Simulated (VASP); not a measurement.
# CCl (Pm-3m) in VASP: single point with r2SCAN

Aim: the single point of CCl with r2SCAN.

All numbers are computed with VASP 6.6.1; they aren't measurements. Logs are shortened: lines on timing, memory, paths and dates and some standing lists are left out, and cuts for length are marked.

**1. The cell of the first run**

The structure is cubic, space group Pm-3m (No. 221). The conventional cell has a = 3.209 Å, b = 3.209 Å, c = 3.209 Å, α = 90.00°, β = 90.00°, γ = 90.00°. Within 3.7 Å of C (site symmetry m-3m) lie 8 Cl at 2.78 Å and 6 C at 3.21 Å. Cl (site symmetry m-3m) has 8 C at 2.78 Å and 6 Cl at 3.21 Å within 3.7 Å.

**2. Single point, r2SCAN**

Input file POSCAR:

```
CCl
1.0
    3.2093910000      0.0000000000      0.0000000000
    0.0000000000      3.2093910000      0.0000000000
    0.0000000000      0.0000000000      3.2093910000
C Cl
1 1
Direct
    0.0000000000      0.0000000000      0.0000000000
    0.5000000000      0.5000000000      0.5000000000
```

Input file INCAR.step1:

```
ALGO     = Normal         # electronic algorithm
EDIFF    = 1E-5           # SCF threshold, eV
ENCUT    = 660            # plane-wave cutoff, eV
GGA      = PE             # functional
GGA_COMPAT= False        
ISMEAR   = -1             # smearing method
LASPH    = True           # aspherical terms in the spheres
LCHARG   = False          # write CHGCAR
LREAL    = False          # projectors in reciprocal space
LWAVE    = True           # write WAVECAR
NBANDS   = 12             # bands
NELM     = 120            # most SCF steps
PREC     = Accurate       # precision mode
SIGMA    = 0.1            # smearing width, eV
```

Input file INCAR.step2:

```
ALGO     = Normal         # electronic algorithm
EDIFF    = 1E-6           # SCF threshold, eV
ENCUT    = 660            # plane-wave cutoff, eV
GGA_COMPAT= False        
ISIF     = 2              # what is computed and relaxed
ISMEAR   = -1             # smearing method
ISTART   = 1            
LASPH    = True           # aspherical terms in the spheres
LCHARG   = False          # write CHGCAR
LMIXTAU  = True         
LREAL    = False          # projectors in reciprocal space
LWAVE    = False          # write WAVECAR
METAGGA  = R2SCAN         # meta-GGA
NBANDS   = 12             # bands
NELM     = 120            # most SCF steps
PREC     = Accurate       # precision mode
SIGMA    = 0.1            # smearing width, eV
```

Input file KPOINTS:

```
k-points
0
Gamma
  10 10 10
```

Potentials or basis: VASP PAW PBE potentials, release 64 (C, Cl).

On the command line:

```
cat potpaw_PBE.64/C/POTCAR potpaw_PBE.64/Cl/POTCAR > POTCAR
cp INCAR.step1 INCAR
mpirun -np 1 vasp_std > vasp.out
cp INCAR.step2 INCAR
mpirun -np 1 vasp_std > vasp.out
```

OUTCAR:

```text
EDIFF = 1E-6
   ENCUT = 660
   ISIF = 2
   ISMEAR = -1
   ISTART = 1
   LASPH = True
   LREAL = False
   METAGGA = R2SCAN
   NELM = 120
   PREC = Accurate

 ion  position               nearest neighbor table
   1  0.000  0.000  0.000-
   2  0.500  0.500  0.500-

  LATTYP: Found a simple cubic cell.
 ALAT       =     3.2093910000

  Lattice vectors:

 A1 = (   3.2093910000,   0.0000000000,   0.0000000000)
 A2 = (   0.0000000000,   3.2093910000,   0.0000000000)
 A3 = (   0.0000000000,   0.0000000000,   3.2093910000)

Analysis of symmetry for initial positions (statically):
=====================================================================
 Subroutine PRICEL returns:
 Original cell was already a primitive cell.

 Routine SETGRP: Setting up the symmetry group for a
 simple cubic supercell.

 Subroutine GETGRP returns: Found 48 space group operations
 (whereof 48 operations were pure point group operations)
 out of a pool of 48 trial point group operations.

The static configuration has the point symmetry O_h .

Analysis of symmetry for dynamics (positions and initial velocities):
=====================================================================
 Subroutine PRICEL returns:
 Original cell was already a primitive cell.

 Routine SETGRP: Setting up the symmetry group for a
 simple cubic supercell.

 Subroutine GETGRP returns: Found 48 space group operations
 (whereof 48 operations were pure point group operations)
 out of a pool of 48 trial point group operations.

The dynamic configuration has the point symmetry O_h .

 Subroutine INISYM returns: Found 48 space group operations
 (whereof 48 operations are pure point group operations),
 and found     1 'primitive' translations

----------------------------------------------------------------------------------------

                                     Primitive cell

  volume of cell :      33.0573

  direct lattice vectors                    reciprocal lattice vectors
     3.209391000  0.000000000  0.000000000     0.311585594  0.000000000  0.000000000
     0.000000000  3.209391000  0.000000000     0.000000000  0.311585594  0.000000000
     0.000000000  0.000000000  3.209391000     0.000000000  0.000000000  0.311585594

  length of vectors
     3.209391000  3.209391000  3.209391000     0.311585594  0.311585594  0.311585594

  position of ions in fractional coordinates (direct lattice)
     0.000000000  0.000000000  0.000000000
     0.500000000  0.500000000  0.500000000

  ion indices of the primitive-cell ions
   primitive index   ion index
                 1           1
                 2           2

----------------------------------------------------------------------------------------

 KPOINTS: k-points

Automatic generation of k-mesh.
 Grid dimensions read from file:
 generate k-points for:   10   10   10

 Generating k-lattice:

  Cartesian coordinates                     Fractional coordinates (reciprocal lattice)
     0.031158559  0.000000000  0.000000000     0.100000000  0.000000000  0.000000000
     0.000000000  0.031158559  0.000000000     0.000000000  0.100000000  0.000000000
     0.000000000  0.000000000  0.031158559     0.000000000  0.000000000  0.100000000

  Length of vectors
     0.031158559  0.031158559  0.031158559

  Shift w.r.t. Gamma in fractional coordinates (k-lattice)
     0.000000000  0.000000000  0.000000000

 Subroutine IBZKPT returns following result:
 ===========================================

 Found     56 irreducible k-points:

 Following reciprocal coordinates:
            Coordinates               Weight
  0.000000  0.000000  0.000000      1.000000
  0.100000  0.000000  0.000000      6.000000
  0.200000  0.000000  0.000000      6.000000
  0.300000  0.000000  0.000000      6.000000
  0.400000  0.000000  0.000000      6.000000
  0.500000  0.000000  0.000000      3.000000
[... 16 lines left out ...]
  0.200000  0.100000  0.100000     24.000000
  0.300000  0.100000  0.100000     24.000000
 [... further k-points ...]
   k-points           NKPTS =     56   k-points in BZ     NKDIM =     56   number of bands    NBANDS=     12
   number of dos      NEDOS =    301   number of ions     NIONS =      2
   total plane-waves  NPLWV =  21952
   dimension x,y,z NGX =    28 NGY =   28 NGZ =   28
   dimension x,y,z NGXF=    56 NGYF=   56 NGZF=   56
   ions per type =               1   1
   NGX,Y,Z   is equivalent  to a cutoff of  14.50, 14.50, 14.50 a.u.
   NGXF,Y,Z  is equivalent  to a cutoff of  29.01, 29.01, 29.01 a.u.
 SYSTEM =  unknown system
   PREC   = accura    normal or accurate (medium, high low for compatibility)
   ISTART =      1    job   : 0-new  1-cont  2-samecut
   ICHARG =      0    charge: 1-file 2-atom 10-const
   ISPIN  =      1    spin polarized calculation?
   LNONCOLLINEAR =      F non collinear calculations
   LSORBIT =      F    spin-orbit coupling
   LASPH  =      T    aspherical Exc in radial PAW
   ENCUT  =  660.0 eV  48.51 Ry    6.96 a.u.   6.72  6.72  6.72*2*pi/ulx,y,z
   NELM   =    120;   NELMIN=  2; NELMDL=  0     # of ELM steps
   EDIFF  = 0.1E-05   stopping-criterion for ELM
   LREAL  =      F    real-space projection
   EDIFFG = 0.1E-04   stopping-criterion for IOM
   NSW    =      0    number of steps for IOM
   IBRION =     -1    ionic relax: 0-MD 1-quasi-New 2-CG
   NFREE  =      0    steps in history (QN), initial steepest desc. (CG)
   ISIF   =      2    stress and relaxation
   ISYM   =      2    0-nonsym 1-usesym 2-fastsym
   POTIM  = 0.5000    time-step for ionic-motion
   TEBEG  =    0.0;   TEEND  =   0.0 temperature during run
   PSTRESS=    0.0 pullay stress
   NELECT =      11.0000    total number of electrons
   NUPDOWN=      -1.0000    fix difference up-down
   EMIN   =  10.00;   EMAX   =-10.00  energy-range for DOS
   EFERMI =   0.00;   METHOD = LEGACY
   ISMEAR =    -1;   SIGMA  =   0.10  broadening in eV -4-tet -1-fermi 0-gaus
   EFERMI_NEDOS =   21; number of points for ismear=-14 and -15
   IALGO  =     38    algorithm
   IMIX   =      4    mixing-type and parameters
     AMIX     =   0.40;   BMIX     =  1.00
     AMIX_MAG =   1.60;   BMIX_MAG =  1.00
  volume/ion in A,a.u.               =      16.53       111.54
  Fermi-wavevector in a.u.,A,eV,Ry     =   1.134444  2.143788 17.510200  1.286963
  Thomas-Fermi vector in A             =   2.271148
   LORBIT       =      0    0 simple, 1 ext, 2 COOP (PROOUT), +10 PAW based schemes
   METAGGA = R2SCAN    functional components
   LHFCALC =     F    Hartree Fock is set to
   AEXX    =    0.0000 exact exchange contribution
   IVDW    =     0    specifies the selected vdW correction
   LEPSILON=     F    determine dielectric tensor
   LRPA    =     F    only Hartree local field effects (RPA)
 non-spin polarized calculation
  energy-cutoff  :      660.00
  volume of cell :       33.06
 maximum number of plane-waves:      1328
 NGX is ok and might be reduce to    28

 number of electron      10.9999998 magnetization

 Free energy of the ion-electron system (eV)
  ---------------------------------------------------
  ext. energy  EPLUGINS =         0.00000000
  ---------------------------------------------------
  free energy    TOTEN  =        -9.47046872 eV

  energy without entropy =       -9.41270371  energy(sigma->0) =       -9.44158622

 E-fermi :   3.0006     XC(G=0): -10.4473

 val. band max:        2.9894832934   @ k =   0.5000   0.5000   0.2000
 cond. band min:       3.0049443131   @ k =   0.4000   0.1000   0.1000
 fundamental gap:      0.0154610197
 Fermi energy:         3.0005880619

 k-point     1 :       0.0000    0.0000    0.0000
  band No.  band energies     occupation
      1     -14.1563      2.00000
      2      -6.2227      2.00000
      3      -0.0860      2.00000
      4      -0.0860      2.00000
      5      -0.0860      2.00000
      6       5.0162      0.00000
      7       5.0162      0.00000
      8       5.0162      0.00000
      9      11.1606      0.00000
     10      11.1606      0.00000
     11      16.2521      0.00000
     12      19.5921      0.00000

 k-point     2 :       0.1000    0.0000    0.0000
  band No.  band energies     occupation
      1     -14.0830      2.00000
      2      -6.3525      2.00000
      3      -0.1646      2.00000
      4      -0.0067      2.00000
      5      -0.0067      2.00000
      6       4.7537      0.00000
      7       4.9068      0.00000
      8       4.9068      0.00000
      9      11.2902      0.00000
     10      11.6836      0.00000
     11      16.5258      0.00000
     12      19.3941      0.00000

 k-point     3 :       0.2000    0.0000    0.0000
  band No.  band energies     occupation
      1     -13.8783      2.00000
      2      -6.7236      2.00000
      3      -0.2692      2.00000
      4       0.2201      2.00000
      5       0.2201      2.00000
      6       4.0770      0.00004
      7       4.5981      0.00000
      8       4.5981      0.00000
      9      11.6701      0.00000
     10      13.0551      0.00000
     11      17.2425      0.00000
     12      18.9985      0.00000

 k-point     4 :       0.3000    0.0000    0.0000
  band No.  band energies     occupation
      1     -13.5927      2.00000
      2      -7.2423      2.00000
      3      -0.2059      2.00000
      4       0.5546      2.00000
      5       0.5546      2.00000
      6       3.2184      0.20342
      7       4.1574      0.00002
      8       4.1574      0.00002
      9      12.2643      0.00000
     10      14.7893      0.00000
     11      18.2365      0.00000
     12      18.6828      0.00000

 k-point     5 :       0.4000    0.0000    0.0000
  band No.  band energies     occupation
      1     -13.3256      2.00000
      2      -7.7123      2.00000
      3       0.0431      2.00000
      4       0.9008      2.00000
      5       0.9008      2.00000
      6       2.4267      1.99359
      7       3.7216      0.00148
      8       3.7216      0.00148
      9      12.9498      0.00000
     10      16.1885      0.00000
     11      17.6087      0.00000
     12      18.5329      0.00000
[... 228 lines left out ...]
      1     -12.6064      2.00000
      2      -6.5857      2.00000
      3      -2.8647      2.00000
      4      -2.8647      2.00000
      5       1.4413      2.00000
      6       3.9815      0.00011
      7       4.5818      0.00000
      8       4.5818      0.00000
      9      13.4337      0.00000
     10      13.6742      0.00000
     11      15.8078      0.00000
     12      15.8078      0.00000

 k-point    22 :       0.1000    0.1000    0.1000
  band No.  band energies     occupation
      1     -13.9401      2.00000
      2      -6.5354      2.00000
      3      -0.3712      2.00000
      4      -0.3712      2.00000
      5       0.6224      2.00000
      6       4.0649      0.00005
      7       4.8428      0.00000
      8       4.8428      0.00000
      9      12.1174      0.00000
     10      12.1174      0.00000
     11      16.9294      0.00000
     12      18.7356      0.00000

 k-point    23 :       0.2000    0.1000    0.1000
  band No.  band energies     occupation
      1     -13.7428      2.00000
      2      -6.7869      2.00000
      3      -0.7875      2.00000
      4      -0.1293      2.00000
      5       0.9178      2.00000
      6       3.4845      0.01570
      7       4.4921      0.00000
      8       4.7634      0.00000
      9      12.4645      0.00000
     10      13.4493      0.00000
     11      17.2359      0.00000
     12      18.1616      0.00000

 k-point    24 :       0.3000    0.1000    0.1000
  band No.  band energies     occupation
      1     -13.4694      2.00000
      2      -7.1789      2.00000
      3      -0.9094      2.00000
      4       0.2307      2.00000
      5       0.9222      2.00000
      6       3.0316      0.84615
      7       3.9929      0.00010
      8       4.5277      0.00000
      9      13.0002      0.00000
     10      15.1151      0.00000
     11      17.1305      0.00000
     12      17.5541      0.00000

 [... further k-points ...]

------------------------ aborting loop because EDIFF is reached ----------------------------------------

  FORCE on cell =-STRESS in cart. coord.  units (eV):
  Direction    XX          YY          ZZ          XY          YZ          ZX
  --------------------------------------------------------------------------------------
  -------------------------------------------------------------------------------------
  Total       -1.7979545     -1.7979545     -1.7979545     -0.0000000     -0.0000000      0.0000000
  in kB      -87.1407697    -87.1407697    -87.1407697     -0.0000000     -0.0000000      0.0000000
  external PRESSURE =     -87.1407697 kB  Pullay stress =       0.0000000 kB

 VOLUME and BASIS-vectors are now :
 -----------------------------------------------------------------------------
  energy-cutoff  :      660.00
  volume of cell :       33.06
      direct lattice vectors                 reciprocal lattice vectors
     3.209391000  0.000000000  0.000000000     0.311585594  0.000000000  0.000000000
     0.000000000  3.209391000  0.000000000     0.000000000  0.311585594  0.000000000
     0.000000000  0.000000000  3.209391000     0.000000000  0.000000000  0.311585594

 POSITION                                       TOTAL-FORCE (eV/Angst)
 -----------------------------------------------------------------------------------
      0.00000      0.00000      0.00000         0.000000      0.000000      0.000000
      1.60470      1.60470      1.60470         0.000000      0.000000      0.000000
 -----------------------------------------------------------------------------------
    total drift:                                0.000000      0.000000      0.000000

  FREE ENERGIE OF THE ION-ELECTRON SYSTEM (eV)
  ---------------------------------------------------
  free  energy   TOTEN  =        -9.4704687241 eV

  energy  without entropy=       -9.4127037077  energy(sigma->0) =       -9.44158622
```

Run time: 73 s. Hardware: 1 thread of Intel Xeon 8481C, shared host; peak memory 0.17 GiB.

Results:

| Item | Value |
| --- | --- |
| Free energy | -9.4705 eV |
| Pressure | -8.7 GPa |
| Band gap on the k mesh | zero (an odd number of electrons rules out a gap without spin polarisation) |

Caveat: the cell stands under tension; the PAW data sets were made with another functional, which shifts forces and pressure a little; an odd number of electrons without spin polarisation forces a metal; a magnetic or distorted state may lie lower.
